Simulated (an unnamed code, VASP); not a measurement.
**Two plane-wave programs on SnO2**

```
Sn O
1.0
     4.45356    0.00000    0.00000
     0.00000    4.45403    0.00000
     0.00000    0.00000    3.00873
Sn O
2 4
Direct
  0.50000 0.50000 0.50000
  0.00000 0.00000 0.00000
  0.30599 0.30617 0.00000
  0.80599 0.19383 0.50000
  0.19401 0.80617 0.50000
  0.69401 0.69383 0.00000
```

Change from the starting cell: volume 9.947 Å^3 an atom, stretch along a over the lengths across it, relative to the relaxed cell 1.0000.

Alike in both runs: task relaxation of the atoms; functional LDA; k mesh 6 × 6 × 10; occupations gaussian, width 0.05 eV; no spin polarisation.

|  | VASP | unnamed code |
| --- | --- | --- |
| version | VASP 6.6.1 | unnamed code |
| potentials or method | VASP PAW LDA potentials, release 64 (Sn_d, O) | scalar-relativistic, plane waves, PAW |
| plane-wave cutoff (eV) | 520 | 520 |
| valence electrons in the cell | 52 | 52 |

|  | VASP | unnamed code | unnamed code less VASP |
| --- | --- | --- | --- |
| gap on the k mesh at the Fermi level, each at its own relaxed structure (eV) | 3.44 | 3.27 | -0.176 |

The unnamed code warns that its potentials were made for another functional, while VASP's fit it. LDA's correlation is that of Perdew and Zunger in VASP and of Perdew and Wang (1992) in the unnamed code. The unnamed code's warnings: stress scf threshold loose.

Run times:

|  | VASP | unnamed code |
| --- | --- | --- |
| wall time | not given | 158 s |
| run on | 2 cores (one MPI rank each) | 2 threads |
| processor | Intel Xeon 6975P-C (Granite Rapids) | Arm Neoverse N1 |
| launch command | `mpirun -np 2 vasp_std > vasp.out` | `dft run input.yaml --threads 2 --pin off --max-ram 4096MiB --backend cpu --events-out ev --progress --plain --runs-dir out` |

Each run was timed once on a shared host, so it is rough. The unnamed code's time covers its whole relaxation, of 13 steps. The unnamed code was a development build.
